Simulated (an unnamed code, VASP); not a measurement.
One calculation of KI, two programs

```
I K
1.0
     0.00000    3.53277    3.53277
     3.53277    0.00000    3.53277
     3.53277    3.53277    0.00000
I K
1 1
Cartesian
  3.5328 3.5328 3.5328
  0.0000 0.0000 0.0000
```

Alike in both runs: task single point; functional PBE-based screened hybrid with a share of 0.25 of exact exchange and HFSCREEN = 0.2078699; k mesh 4 × 4 × 4; occupations fermi-dirac, width 0.05 eV; no spin polarisation.

```csv
,VASP,unnamed code
version,VASP 6.6.1,unnamed code
potentials or method,"VASP PAW PBE potentials, release 64 (I, K_sv)",unnamed-code PAW
plane-wave cutoff (eV),520,420
valence electrons in the cell,16,26
```

|  | VASP | unnamed code | unnamed code less VASP |
| --- | --- | --- | --- |
| gap on the k mesh at the Fermi level (eV) | 4.95 | 4.97 | +0.011 |
| least direct gap on the mesh (eV) | 4.95 | 4.97 | +0.011 |
| pressure (GPa) | 0.4 | 0.4 | -0.01 |

VASP's potentials were made for PBE, not for PBE-based screened hybrid. VASP's potentials hold 16 valence electrons a cell and the unnamed code's 26, so a difference there can come from the potentials and not from the codes.

Spin-orbit coupling is off throughout.

Run times:

|  | VASP | unnamed code |
| --- | --- | --- |
| wall time | not given | 31 s |
| run on | 1 core | 1 thread |
| processor | Intel Xeon Platinum 8259CL (Skylake/Cascade Lake) | Intel Xeon at 2.3 GHz |
| launch command | `mpirun -np 1 vasp_std > vasp.out` | `dft run input.yaml --threads 1 --pin off --max-ram 3584MiB --backend cpu --events-out ev --progress --plain --runs-dir out` |

Each run was timed once on a shared host, so it is rough. A run may also have computed things that aren't shown. The unnamed code was a development build. These times show the scale of the cost.
